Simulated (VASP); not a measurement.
Write the native input for VASP 6.6.1 that does the following.

```yaml
Task: relaxation of shape and atoms at fixed volume
Functional: PBEsol
Potentials_or_basis: VASP PAW PBE potentials, release 64 (Cu, Au)
Cutoff: 600 eV
k_mesh: 14 × 14 × 12
Occupations: gaussian, width 0.1 eV
Spin: no spin polarisation
Dipole_correction: no
Further_INCAR_settings: ALGO = Fast; EDIFF = 1e-06; IBRION = 2; EDIFFG = -0.01; NSW = 50; ISIF = 4
```

The structure of CuAu lies in POSCAR:

```
CuAu
1.0
    2.7596302595      0.0000000000      0.0000000000
    0.0000000000      2.7596302595      0.0000000000
    0.0000000000      0.0000000000      3.3964213471
Cu Au
1 1
Direct
    0.5000000000      0.5000000000      0.5000000000
    0.0000000000      0.0000000000      0.0000000000
```

These files were run (other wordings do the same):

INCAR

```
SYSTEM = CuAu
PREC     = Accurate       ! precision mode
ENCUT    = 600            ! plane-wave cutoff, eV
EDIFF    = 1E-6           ! SCF threshold, eV
ISMEAR   = 0              ! smearing method
SIGMA    = 0.1            ! smearing width, eV
LREAL    = .FALSE.        ! projectors in reciprocal space
LASPH    = .TRUE.         ! aspherical terms in the spheres
NELM     = 100            ! most SCF steps
ALGO     = Fast           ! electronic algorithm
ISIF     = 4              ! what is computed and relaxed
LWAVE    = .FALSE.        ! write WAVECAR
LCHARG   = .FALSE.        ! write CHGCAR
GGA      = PS             ! functional
IBRION   = 2              ! ionic algorithm
NSW      = 50             ! ionic steps
EDIFFG   = -0.01          ! ionic threshold
```

KPOINTS

```
Automatic mesh
0
G
  14 14 12
  0 0 0
```

Potentials or basis: VASP PAW PBE potentials, release 64 (Cu, Au).

Command:

```console
$ cat potpaw_PBE.64/Cu/POTCAR potpaw_PBE.64/Au/POTCAR > POTCAR
$ mpirun -np 1 vasp_std > vasp.out
```

It gave:

The pressure after relaxing is 20.9 GPa. The band gap on the k mesh is zero (bands 11 and 12 overlap by 7.86 eV).

Caveat: the PAW data sets were made with another functional, which shifts forces and pressure a little; spin-orbit coupling is left out, which moves the levels of the heavy elements.

Run time: 4.3 min on 1 thread of AMD EPYC 7R43 64-Core Processor (Zen 3), with other jobs on the host, peak memory 0.22 GiB.
